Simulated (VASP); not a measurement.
Set up this calculation in VASP 6.6.1, as the native input.

```yaml
Task: single point
Functional: PBE
Potentials_or_basis: VASP PAW PBE potentials, release 64 (Ti_sv, O, Hf_pv)
Cutoff: 520 eV
k_mesh: 6 × 6 × 4
Occupations: fermi-dirac, width 0.02 eV
Spin: no spin polarisation
Dipole_correction: no
Further_INCAR_settings: ALGO = Normal; EDIFF = 1e-06; NBANDS = 59
```

The structure of HfTi3O8 lies in POSCAR:

```
HfTi3O8
1.0
    3.2798867935     -3.3033057611      0.0000000000
    3.2798867935      3.3033057611      0.0000000000
    0.0000000000      0.0000000000      6.0534624463
Ti O Hf
3 8 1
Direct
    0.5000000000      0.5000000000      0.2446299179
    0.0000000000      0.0000000000      0.0000000000
    0.5000000000      0.5000000000      0.7553700821
    0.1998449353      0.1998449353      0.2365565294
    0.8001550647      0.8001550647      0.2365565294
    0.6946327190      0.3053672810      0.0000000000
    0.3053672810      0.6946327190      0.0000000000
    0.1998449353      0.1998449353      0.7634434706
    0.8001550647      0.8001550647      0.7634434706
    0.6867176150      0.3132823850      0.5000000000
    0.3132823850      0.6867176150      0.5000000000
    0.0000000000      0.0000000000      0.5000000000
```

These files were run (other wordings do the same):

INCAR

```
SYSTEM = HfTi3O8
  PREC = Accurate
  ENCUT = 520
  EDIFF = 1E-6
  ISMEAR = -1
  SIGMA = 0.02
  LREAL = .False.
  LASPH = .True.
  NELM = 80
  ALGO = Normal
  ISIF = 2
  LWAVE = .False.
  LCHARG = .False.
  GGA = PE
  NBANDS = 59
```

KPOINTS

```
Automatic mesh
0
Gamma
  6 6 4
  0 0 0
```

Potentials or basis: VASP PAW PBE potentials, release 64 (Ti_sv, O, Hf_pv).

The run is started by

```console
$ cat potpaw_PBE.64/Ti_sv/POTCAR potpaw_PBE.64/O/POTCAR potpaw_PBE.64/Hf_pv/POTCAR > POTCAR
$ mpirun -np 1 vasp_std > vasp.out
```

Results of the run:

```json
{
  "Pressure": "4.8 GPa",
  "Largest force": "0.202 eV/Å",
  "Band gap on the k mesh": "1.98 eV (least direct gap 2.10 eV)"
}
```

Caveat: the cell stands under pressure; spin-orbit coupling is left out, which moves the levels of the heavy elements.

Wall time 6 min on 1 thread of Intel(R) Xeon(R) Processor (Emerald Rapids), on a shared host, peak memory 0.4 GiB.
